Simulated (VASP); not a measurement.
Set up this calculation in VASP 6.6.1, as the native input.

* Task: single point
* Functional: PBE
* Potentials or basis: VASP PAW PBE potentials, release 64 (Co, Al)
* Cutoff: 520 eV
* k mesh: 15 × 15 × 15
* Occupations: fermi-dirac, width 0.05 eV
* Spin: no spin polarisation
* Dipole correction: no
* Further INCAR settings: ALGO = Normal; EDIFF = 1e-06; NBANDS = 13

The structure of AlCo (rocksalt type) lies in POSCAR:

```
AlCo
1.0
    0.0000000000      2.3943587315      2.3943587315
    2.3943587315      0.0000000000      2.3943587315
    2.3943587315      2.3943587315      0.0000000000
Co Al
1 1
Direct
    0.0000000000      0.0000000000      0.0000000000
    0.5000000000      0.5000000000      0.5000000000
```

The input as run:

INCAR

```
SYSTEM = AlCo
ALGO = Normal
EDIFF = 1E-6
ENCUT = 520
GGA = PE
ISIF = 2
ISMEAR = -1
LASPH = .True.
LCHARG = .False.
LREAL = .False.
LWAVE = .False.
NBANDS = 13
NELM = 80
PREC = Accurate
SIGMA = 0.05
```

KPOINTS

```
k-points
0
Gamma
  15 15 15
  0 0 0
```

Potentials or basis: VASP PAW PBE potentials, release 64 (Co, Al).

Run with:

```console
$ cat potpaw_PBE.64/Co/POTCAR potpaw_PBE.64/Al/POTCAR > POTCAR
$ mpirun -np 1 vasp_std > vasp.out
```

Results of the run:

- Pressure: -0.1 GPa
- Band gap on the k mesh: zero (bands 6 and 7 overlap by 0.10 eV)

Caveat: the run has no spin polarisation.

Run time: 70 s on 1 thread of Intel Xeon 8259CL, on a shared host, peak memory 0.19 GiB.
